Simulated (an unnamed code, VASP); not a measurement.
## CdS: VASP beside the unnamed code

```
CELL_PARAMETERS angstrom
4.26117 0.00000 0.00000
-2.13058 3.69028 0.00000
0.00000 0.00000 5.80417
ATOMIC_POSITIONS crystal
Cd 0.00000 0.00000 0.44269
S 0.66667 0.33333 0.43431
```

Alike in both runs: task relaxation of cell and atoms; functional PBE; dispersion D4; k mesh 7 × 7 × 5; occupations fermi-dirac, width 0.05 eV; no spin polarisation.

|  | VASP | unnamed code |
| --- | --- | --- |
| version | VASP 6.6.1 | unnamed code |
| potentials or method | VASP PAW PBE potentials, release 64 (Cd, S) | unnamed-code PAW |
| plane-wave cutoff (eV) | 600 | 420 |
| valence electrons in the cell | 18 | 26 |

The unnamed code gave:

| Property | Result |
| --- | --- |
| gap on the k mesh at the Fermi level, each at its own relaxed structure (eV) | 0.93 |
| relaxed volume (Å³/atom) | 28.10 |
| relaxed length of the cell vector where the two differ most in proportion (Å) | 3.850 |

Problem. Which values does VASP return?

Solution. gap on the k mesh at the Fermi level, each at its own relaxed structure (eV): 0.91; relaxed volume (Å³/atom): 27.97; relaxed length of the cell vector where the two differ most in proportion (Å): 3.830.

VASP's potentials hold 18 valence electrons a cell and the unnamed code's 26, so a difference there can come from the potentials and not from the codes.

Noted on VASP's run: the volume moved by over 15 %. Noted on the unnamed code's run: the volume moved by over 15 %; odd divisions of the mesh miss points on the zone boundary, where band edges often lie, so the gap on the mesh can be too wide; the plane-wave basis is chosen anew once the cell has moved, so the energies of steps on either side of that aren't comparable.

Time and hardware:

- unnamed code: 43 s of wall time on 2 threads of an Arm Neoverse V2, started by `dft run input.yaml --threads 2 --pin off --max-ram 5632MiB --backend cpu --events-out ev --progress --plain --runs-dir out`.

Each run was timed once on a shared host, so it is rough. The unnamed code's time covers its whole relaxation, of 16 steps. The unnamed code was a development build.
